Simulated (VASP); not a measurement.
The system is PrScO.

```
Pr Sc O
1.0
    -2.69816    2.70590    3.86611
     2.69816   -2.70590    3.86611
     2.69816    2.70590   -3.86611
Pr Sc O
2 2 2
Direct
  0.50000 0.00000 0.50000
  0.00000 0.00000 0.00000
  0.37697 0.62697 0.75000
  0.62303 0.37303 0.25000
  0.00000 0.00000 0.50000
  0.00000 0.50000 0.00000
```

The cell was generated, and may not be a known phase.

```yaml
Program: VASP 6.6.1
Task: relaxation of cell and atoms
Functional: PBE
Potentials_or_basis: VASP PAW PBE potentials, release 64 (Pr_3, Sc_sv, O), 4f in core
Cutoff: 600 eV
k_mesh: 4 × 4 × 4
Occupations: gaussian, width 0.2 eV
Spin: no spin polarisation
```

At the start: pressure 3.9 GPa; volume 18.82 Å³/atom.

Task: How do energy, volume and symmetry change on relaxing?

Result: Over 18 steps the energy falls by 1489.7 meV/atom and the volume is 20.04 Å³/atom (+6.5 %); space group Imma (No. 74, to 0.1 Å) before and after.

Step by step:
```
step  energy change (eV)  largest force (eV/Å)  pressure (GPa)  volume (Å³)
   1              0.0000                0.0043            3.87       112.90
   2             -1.1974                1.2119           -0.54       119.90
   3             -2.5938                4.4208           -6.28       133.25
   4             -2.5527                3.5565           -5.37       130.36
   5             -3.2787                4.1654           -6.19       130.52
   6             -4.6339                4.9605           -7.59       128.20
   7             -6.1474                4.1970           -6.29       122.63
   8             -7.0257                0.4124            7.65       110.11
   9             -7.2301                2.2295           -0.66       115.18
  10             -7.2784                1.6148            1.23       113.74
  11             -7.8976                1.3086            1.02       114.67
  12             -8.7873                0.4634            1.66       116.25
  13             -8.7917                0.3992            1.83       116.31
  14             -8.8747                0.5618           -0.15       118.99
  15             -8.8968                0.6808           -1.68       121.32
  16             -8.9362                0.1494            0.00       120.11
  17             -8.9365                0.0993            0.16       120.00
  18             -8.9380                0.0396            0.14       120.27
```

Final structure:
```xyz
6
Lattice="-2.8792 3.6746 2.8419 2.8792 -3.6746 2.8419 2.8792 3.6746 -2.8419" Properties=species:S:1:pos:R:3 pbc="T T T"
Pr    2.8792    0.0000    2.8419
Pr    0.0000    0.0000    5.6837
Sc    2.8792    1.8373    0.0223
Sc    0.0000    1.8373    2.8195
O     1.4396    1.8373    4.2628
O    -1.4396    1.8373    4.2628
```

Caveat: the run has no spin polarisation; the relaxation stopped at a loose force limit of 0.08 eV/Å, so its end isn't a converged minimum.

Time and hardware: the PBE cell relaxation behind this (6 atoms in its input) needed 39 min of wall time on one MPI rank of Intel Xeon Platinum 8259CL (Skylake/Cascade Lake). Launch command: `mpirun -np 1 vasp_std > vasp.out`. The host was shared with other jobs, which can slow a run.
